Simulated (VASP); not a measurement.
# SiO2 (P3_221) in VASP: single point with PBE

Aim: the single point of SiO2 with PBE.

All numbers are computed with VASP 6.6.1; they aren't measurements. Logs are shortened: lines on timing, memory, paths and dates and some standing lists are left out, and cuts for length are marked.

## (1) The cell of the first run

It takes space group P3_221 (No. 154, trigonal). Conventional cell: a = 5.018 Å, b = 5.018 Å, c = 5.510 Å, α = 90.00°, β = 90.00°, γ = 120.00°. Within 2.2 Å of Si (site symmetry 2) lie 4 O at 1.63 Å. Within 2.2 Å of O (site symmetry 1) lie 2 Si at 1.63 Å.

## (2) Single point, PBE

The input, INCAR:

```
  PREC = Accurate
  ENCUT = 600
  EDIFF = 1E-6
  ISMEAR = 0
  SIGMA = 0.01
  LREAL = False
  LASPH = True
  NELM = 120
  ALGO = Normal
  ISIF = 2
  LWAVE = False
  LCHARG = False
  GGA = PE
  NBANDS = 34
  GGA_COMPAT = False
```

The input, KPOINTS:

```
regular mesh
0
Gamma
  6 6 4
```

The input, POSCAR:

```
SiO2
1.0
    5.0184321386      0.0000000000      0.0000000000
   -2.5092160693      4.3460897192      0.0000000000
    0.0000000000      0.0000000000      5.5095000335
Si O
3 6
Direct
    0.0000000000      0.4764209197      0.3333333333
    0.5235790803      0.5235790803      0.0000000000
    0.4764209197      0.0000000000      0.6666666667
    0.1583702968      0.7439649916      0.5389839618
    0.5855946947      0.8416297032      0.8723172951
    0.2560350084      0.4144053053      0.2056506284
    0.4144053053      0.2560350084      0.7943493716
    0.8416297032      0.5855946947      0.1276827049
    0.7439649916      0.1583702968      0.4610160382
```

Potentials or basis: VASP PAW PBE potentials, release 64 (Si, O).

Run with:

```bash
> cat potpaw_PBE.64/Si/POTCAR potpaw_PBE.64/O/POTCAR > POTCAR
> mpirun -np 1 vasp_std > vasp.out
```

OUTCAR:

```text
PREC = Accurate
   ENCUT = 600
   EDIFF = 1E-6
   ISMEAR = 0
   LREAL = False
   LASPH = True
   NELM = 120
   ISIF = 2
   GGA = PE

 ion  position               nearest neighbor table
   1  0.000  0.476  0.333-   6 1.63   9 1.63   8 1.63   4 1.63   2 3.12   2 3.12   3 3.12   3 3.12

   2  0.524  0.524  0.000-   8 1.63   5 1.63   6 1.63   7 1.63   1 3.12   1 3.12   3 3.12   3 3.12

   3  0.476  0.000  0.667-   7 1.63   4 1.63   5 1.63   9 1.63   2 3.12   2 3.12   1 3.12   1 3.12

   4  0.158  0.744  0.539-   3 1.63   1 1.63
   5  0.586  0.842  0.872-   2 1.63   3 1.63
   6  0.256  0.414  0.206-   1 1.63   2 1.63
   7  0.414  0.256  0.794-   3 1.63   2 1.63
   8  0.842  0.586  0.128-   2 1.63   1 1.63
   9  0.744  0.158  0.461-   1 1.63   3 1.63

  LATTYP: Found a hexagonal cell.
 ALAT       =     5.0184321386
 C/A-ratio  =     1.0978528515

  Lattice vectors:

 A1 = (   5.0184321386,   0.0000000000,   0.0000000000)
 A2 = (  -2.5092160693,   4.3460897192,   0.0000000000)
 A3 = (   0.0000000000,   0.0000000000,   5.5095000335)

Analysis of symmetry for initial positions (statically):
=====================================================================
 Subroutine PRICEL returns:
 Original cell was already a primitive cell.

 Routine SETGRP: Setting up the symmetry group for a
 hexagonal supercell.

 Subroutine GETGRP returns: Found  6 space group operations
 (whereof  2 operations were pure point group operations)
 out of a pool of 24 trial point group operations.

The static configuration has the point symmetry C_2 .
 The point group associated with its full space group is D_3 .

Analysis of symmetry for dynamics (positions and initial velocities):
=====================================================================
 Subroutine PRICEL returns:
 Original cell was already a primitive cell.

 Routine SETGRP: Setting up the symmetry group for a
 hexagonal supercell.

 Subroutine GETGRP returns: Found  6 space group operations
 (whereof  2 operations were pure point group operations)
 out of a pool of 24 trial point group operations.

The dynamic configuration has the point symmetry C_2 .
 The point group associated with its full space group is D_3 .
[... 112 lines left out ...]
   EDIFF  = 0.1E-05   stopping-criterion for ELM
   LREAL  =      F    real-space projection
   EDIFFG = 0.1E-04   stopping-criterion for IOM
   NSW    =      0    number of steps for IOM
   IBRION =     -1    ionic relax: 0-MD 1-quasi-New 2-CG
   NFREE  =      0    steps in history (QN), initial steepest desc. (CG)
   ISIF   =      2    stress and relaxation
   ISYM   =      2    0-nonsym 1-usesym 2-fastsym
   POTIM  = 0.5000    time-step for ionic-motion
   TEBEG  =    0.0;   TEEND  =   0.0 temperature during run
   PSTRESS=    0.0 pullay stress
   NELECT =      48.0000    total number of electrons
   NUPDOWN=      -1.0000    fix difference up-down
   EMIN   =  10.00;   EMAX   =-10.00  energy-range for DOS
   EFERMI =   0.00;   METHOD = LEGACY
   ISMEAR =     0;   SIGMA  =   0.01  broadening in eV -4-tet -1-fermi 0-gaus
   EFERMI_NEDOS =   21; number of points for ismear=-14 and -15
   IALGO  =     38    algorithm
   IMIX   =      4    mixing-type and parameters
     AMIX     =   0.40;   BMIX     =  1.00
     AMIX_MAG =   1.60;   BMIX_MAG =  1.00
  volume/ion in A,a.u.               =      13.35        90.10
  Fermi-wavevector in a.u.,A,eV,Ry     =   1.205671  2.278388 19.778018  1.453643
  Thomas-Fermi vector in A             =   2.341361
   LORBIT       =      0    0 simple, 1 ext, 2 COOP (PROOUT), +10 PAW based schemes
   GGA     = PE    functional components
   LHFCALC =     F    Hartree Fock is set to
   AEXX    =    0.0000 exact exchange contribution
   IVDW    =     0    specifies the selected vdW correction
   LEPSILON=     F    determine dielectric tensor
   LRPA    =     F    only Hartree local field effects (RPA)
 non-spin polarized calculation
 Gauss-broadening in eV      SIGMA  =   0.01
  energy-cutoff  :      600.00
  volume of cell :      120.17
 maximum number of plane-waves:      4044
   NGX = 21   NGY = 21   NGZ = 23

 number of electron      47.9999994 magnetization

 Free energy of the ion-electron system (eV)
  ---------------------------------------------------
  ext. energy  EPLUGINS =         0.00000000
  ---------------------------------------------------
  free energy    TOTEN  =       -71.16815882 eV

  energy without entropy =      -71.16815882  energy(sigma->0) =      -71.16815882

 E-fermi :   0.7371     XC(G=0):  -8.9023

 val. band max:        0.6369029076   @ k =   0.3333   0.3333   0.0000
 cond. band min:       6.3225691005   @ k =   0.0000   0.0000   0.0000
 fundamental gap:      5.6856661929
 Fermi energy:         0.7370946420

 k-point     1 :       0.0000    0.0000    0.0000
  band No.  band energies     occupation
      1     -18.6067      2.00000
      2     -17.1671      2.00000
      3     -17.1671      2.00000
      4     -16.5683      2.00000
      5     -16.5319      2.00000
      6     -16.5319      2.00000
[... 877 lines left out ...]
     33      12.0746      0.00000
     34      12.2893      0.00000

------------------------ aborting loop because EDIFF is reached ----------------------------------------

  FORCE on cell =-STRESS in cart. coord.  units (eV):
  Direction    XX          YY          ZZ          XY          YZ          ZX
  --------------------------------------------------------------------------------------
  -------------------------------------------------------------------------------------
  Total       -0.0866631     -0.0866631     -0.0828699      0.0000000      0.0000000     -0.0000000
  in kB       -1.1554895     -1.1554895     -1.1049133      0.0000000      0.0000000     -0.0000000
  external PRESSURE =      -1.1386308 kB  Pullay stress =       0.0000000 kB

 VOLUME and BASIS-vectors are now :
 -----------------------------------------------------------------------------
  energy-cutoff  :      600.00
  volume of cell :      120.17
      direct lattice vectors                 reciprocal lattice vectors
     5.018432139  0.000000000  0.000000000     0.199265422  0.115045945  0.000000000
    -2.509216069  4.346089719  0.000000000     0.000000000  0.230091891  0.000000000
     0.000000000  0.000000000  5.509500034     0.000000000  0.000000000  0.181504673

 POSITION                                       TOTAL-FORCE (eV/Angst)
 -----------------------------------------------------------------------------------
     -1.19544      2.07057      1.83650         0.007948     -0.013766      0.000000
      1.31377      2.27552      0.00000         0.007948      0.013766      0.000000
      2.39089      0.00000      3.67300        -0.015896     -0.000000      0.000000
     -1.07200      3.23334      2.96953         0.012127     -0.003099     -0.004684
      0.82694      3.65780      4.80603        -0.008747     -0.008953     -0.004684
      0.24506      1.80104      1.13303        -0.003380      0.012051     -0.004684
      1.43722      1.11275      4.37647         0.012127      0.003099      0.004684
      2.75428      2.54505      0.70347        -0.003380     -0.012051      0.004684
      3.33615      0.68829      2.53997        -0.008747      0.008953      0.004684
 -----------------------------------------------------------------------------------
    total drift:                               -0.000002     -0.000002      0.000000

  FREE ENERGIE OF THE ION-ELECTRON SYSTEM (eV)
  ---------------------------------------------------
  free  energy   TOTEN  =       -71.1681588222 eV

  energy  without entropy=      -71.1681588222  energy(sigma->0) =      -71.16815882
```

OSZICAR:

```text
N       E                     dE             d eps       ncg     rms          rms(c)
DAV:   1     0.299741155373E+03    0.29974E+03   -0.26927E+04  1632   0.145E+03
DAV:   2    -0.597576503154E+02   -0.35950E+03   -0.34592E+03  2122   0.312E+02
DAV:   3    -0.803457466394E+02   -0.20588E+02   -0.20492E+02  2096   0.782E+01
DAV:   4    -0.805806602161E+02   -0.23491E+00   -0.23465E+00  2016   0.935E+00
DAV:   5    -0.805841169687E+02   -0.34568E-02   -0.34548E-02  2070   0.112E+00    0.248E+01
DAV:   6    -0.711306091191E+02    0.94535E+01   -0.34753E+01  1902   0.313E+01    0.118E+01
DAV:   7    -0.711537976982E+02   -0.23189E-01   -0.98872E-01  1984   0.483E+00    0.430E+00
DAV:   8    -0.711540719825E+02   -0.27428E-03   -0.43936E-02  2046   0.160E+00    0.169E+00
DAV:   9    -0.711664437970E+02   -0.12372E-01   -0.26413E-02  1856   0.116E+00    0.340E-01
DAV:  10    -0.711681977190E+02   -0.17539E-02   -0.34583E-03  1974   0.309E-01    0.103E-01
DAV:  11    -0.711681467793E+02    0.50940E-04   -0.88618E-04  2032   0.175E-01    0.164E-02
DAV:  12    -0.711681561170E+02   -0.93378E-05   -0.25123E-05  2006   0.285E-02    0.174E-02
DAV:  13    -0.711681582125E+02   -0.20954E-05   -0.12630E-05  1936   0.196E-02    0.373E-03
DAV:  14    -0.711681588222E+02   -0.60973E-06   -0.50938E-07  1406   0.422E-03
   1 F= -.71168159E+02 E0= -.71168159E+02  d E =-.198585E-47
```

stdout:

```text
POSCAR found type information on POSCAR SiO
 POSCAR found :  2 types and       9 ions
 scaLAPACK will be used
 LDA part: xc-table for (Slater+PW92), standard interpolation
 POSCAR, INCAR and KPOINTS ok, starting setup
 FFT: planning ... GRIDC
 FFT: planning ... GRID_SOFT
 FFT: planning ... GRID
 WAVECAR not read
 entering main loop
```

Run time: 87 s. Hardware: 1 thread of Intel Xeon (Emerald Rapids), shared host; peak memory 0.3 GiB.

What came out:

- Free energy: -71.1682 eV
- Pressure: -0.1 GPa
- Largest force: 0.016 eV/Å
- Band gap on the k mesh: 5.69 eV (least direct gap 6.02 eV)

Forces on the atoms (eV/Å):
```
Si   0.008 -0.014  0.000
Si   0.008  0.014  0.000
Si  -0.016  0.000  0.000
O    0.012 -0.003 -0.005
O   -0.009 -0.009 -0.005
O   -0.003  0.012 -0.005
O    0.012  0.003  0.005
O   -0.003 -0.012  0.005
O   -0.009  0.009  0.005
```

A k mesh can miss the band edges.
